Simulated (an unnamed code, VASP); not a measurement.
## Pb in VASP and in the unnamed code

```xyz
1
Lattice="0.0000 2.4425 2.4425 2.4425 0.0000 2.4425 2.4425 2.4425 0.0000" Properties=species:S:1:pos:R:3 pbc="T T T"
Pb    0.0000    0.0000    0.0000
```

Alike in both runs: task single point; functional PBEsol; k mesh 14 × 14 × 14; occupations gaussian, width 0.1 eV; no spin polarisation.

```csv
,VASP,unnamed code
version,VASP 6.6.1,unnamed code
potentials or method,"VASP PAW PBE potentials, release 64 (Pb_d)","scalar-relativistic, plane waves, PAW"
plane-wave cutoff (eV),500,420
valence electrons in the cell,14,14
```

VASP gave:

```
gap on the k mesh at the Fermi level (eV) : none
pressure (GPa)                            : 1.5
```

**Question.** Which values does the unnamed code return?

**Answer.** gap on the k mesh at the Fermi level (eV): none; pressure (GPa): 1.6.

VASP's potentials were made for PBE, not for PBEsol. A gap of «none» marks a metal or a gap that the smearing closes.

Spin-orbit coupling is off throughout.

Run times:

- unnamed code: 3.4 s of wall time on 1 thread of an Arm Neoverse N1, started by `dft run input.yaml --threads 1 --pin off --max-ram 3072MiB --backend cpu --events-out ev --progress --plain --runs-dir out`.

Each run was timed once on a host shared with other jobs, which can slow it. A time includes anything else that the run computed. The unnamed code was a development build. These times show the scale of the cost.
